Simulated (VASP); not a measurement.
Set up this calculation in VASP 6.6.1, as the native input.

| Item | Value |
| --- | --- |
| Task | single point |
| Functional | PBE |
| Potentials or basis | VASP PAW PBE potentials, release 64 (Mg) |
| Cutoff | 520 eV |
| k mesh | 2 × 2 × 1 |
| Occupations | fermi-dirac, width 0.11 eV |
| Spin | no spin polarisation |
| Dipole correction | no |
| Further INCAR settings | LREAL = Auto; ALGO = Normal; EDIFF = 1e-07; NBANDS = 60 |

The structure of Mg lies in POSCAR:

```
Mg
1.0
    8.8638560000      0.0000000000      0.0000000000
   -4.4319280000      7.6763250000      0.0000000000
    0.0000000000      0.0000000000     10.1840270000
Mg
36
Direct
    0.0469436182      0.0720005992      0.0402591234
    0.1178576892      0.2558646227      0.2902682799
    0.0147282622      0.0513657251      0.5616245911
    0.0925365423      0.2615183698      0.8071168704
   -0.0257697081      0.3707372994      0.0613804343
    0.1262576316      0.5767082556      0.3380195280
   -0.0356903949      0.3598987797      0.5540440928
    0.1318428040      0.5985285928      0.8272562514
   -0.0180646438      0.6805339795      0.0483207674
    0.1598495992      0.9393166652      0.2634321374
   -0.0097183844      0.7096364471      0.5491049857
    0.1217747172      0.8930184691      0.8044656598
    0.3327449106      0.0126362550      0.0336605549
    0.4479187682      0.2929396554      0.3012855327
    0.3067340403      0.0305614992      0.5084923675
    0.3912119598      0.2370405109      0.7869676701
    0.3842145193      0.3703855686      0.0332776023
    0.4793025190      0.6155940505      0.2974560064
    0.3079897361      0.3916978502      0.5379797206
    0.4308044905      0.5667034681      0.8120363389
    0.2801031010      0.6431723514      0.0881478417
    0.4674512206      0.9234627247      0.2923597905
    0.2880008408      0.7102096381      0.5872529600
    0.4868425074      0.9283999831      0.8035328265
    0.6604217221     -0.0063441816      0.0511880025
    0.7381658021      0.2038605713      0.3118805557
    0.6744626556      0.0379608732      0.5624003157
    0.7826425187      0.2615183698      0.8184385214
    0.6588679265      0.3116725777      0.0969753910
    0.8010402409      0.5881199663      0.3217293120
    0.6337668228      0.3432632151      0.5730837124
    0.7358361144      0.5522303967      0.8232990741
    0.7146140751      0.7195370180      0.0727806397
    0.8068945654      0.9480969084      0.3182336418
    0.6133100350      0.7059888684      0.5878028407
    0.8543978126      0.9353173556      0.8099546476
```

These files were run (other wordings do the same):

INCAR

```
SYSTEM = Mg
PREC = Accurate
ENCUT = 520
EDIFF = 1E-7
ISMEAR = -1
SIGMA = 0.11
LREAL = Auto
LASPH = .True.
NELM = 60
ALGO = Normal
ISIF = 2
LWAVE = .False.
LCHARG = .True.
GGA = PE
LELF = .True.
LVHAR = .True.
NBANDS = 60
```

KPOINTS

```
regular mesh
0
Gamma
  2 2 1
  0 0 0
```

Potentials or basis: VASP PAW PBE potentials, release 64 (Mg).

Command:

```bash
$ cat potpaw_PBE.64/Mg/POTCAR > POTCAR
$ mpirun -np 1 vasp_std > vasp.out
```

Results of the run:

* Pressure: 11.9 GPa
* Largest force: 2.477 eV/Å
* Band gap on the k mesh: zero (bands 36 and 37 overlap by 0.38 eV)

Caveat: the k points lie up to 0.62 Å⁻¹ apart; the atoms stand as in a frame of molecular dynamics; forces of over 1 eV/Å act on the atoms, so gaps and moduli don't describe the material at rest.

Run time: 11 min on 1 thread of AMD EPYC 7R43 64-Core Processor (Zen 3) (shared host), peak memory 0.67 GiB.
